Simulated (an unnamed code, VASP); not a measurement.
## One calculation of Tl2H, two programs

```
CELL_PARAMETERS angstrom
0.00000 4.42356 4.42356
4.42356 0.00000 4.42356
4.42356 4.42356 0.00000
ATOMIC_POSITIONS crystal
Tl 0.62500 0.62500 0.62500
Tl 0.12500 0.62500 0.62500
Tl 0.62500 0.62500 0.12500
Tl 0.62500 0.12500 0.62500
H 0.50000 0.50000 0.50000
H 0.75000 0.75000 0.75000
```

Alike in both runs: task relaxation of cell and atoms; functional PBE; k mesh 4 × 4 × 4; occupations gaussian, width 0.1 eV; no spin polarisation.

```csv
,VASP,unnamed code
version,VASP 6.6.1,unnamed code
potentials or method,"VASP PAW PBE potentials, release 64 (Tl_d, H_h)","scalar-relativistic, plane waves, PAW"
plane-wave cutoff (eV),1230,420
valence electrons in the cell,54,54
```

VASP gave:

* gap on the k mesh at the Fermi level, each at its own relaxed structure (eV): none
* relaxed volume (Å³/atom): 47.61
* relaxed length of the cell vector where the two differ most in proportion (Å): 7.393

**Question.** Estimate the unnamed code's values.

**Answer.** gap on the k mesh at the Fermi level, each at its own relaxed structure (eV): none; relaxed volume (Å³/atom): 45.23; relaxed length of the cell vector where the two differ most in proportion (Å): 7.267.

A gap of «none» marks a metal or a gap that the smearing closes. One of these differences is far larger than is usual between the two programs; its cause wasn't traced.

Spin-orbit coupling is off throughout. Noted on VASP's run: the volume moved by over 15 %.

Cost of the runs:

|  | VASP | unnamed code |
| --- | --- | --- |
| wall time | not given | 29 s |
| run on | 1 core | 1 thread |
| processor | AMD EPYC 9R45 (Zen 5) | Arm Neoverse V2 |
| launch command | `mpirun -np 1 vasp_std > vasp.out` | `dft run input.yaml --threads 1 --pin off --max-ram 2560MiB --backend cpu --events-out ev --progress --plain --runs-dir out` |

Each time is that of a single run on a host shared with other jobs, which can slow it. The unnamed code's time covers its whole relaxation, of 8 steps. The unnamed code was a development build.
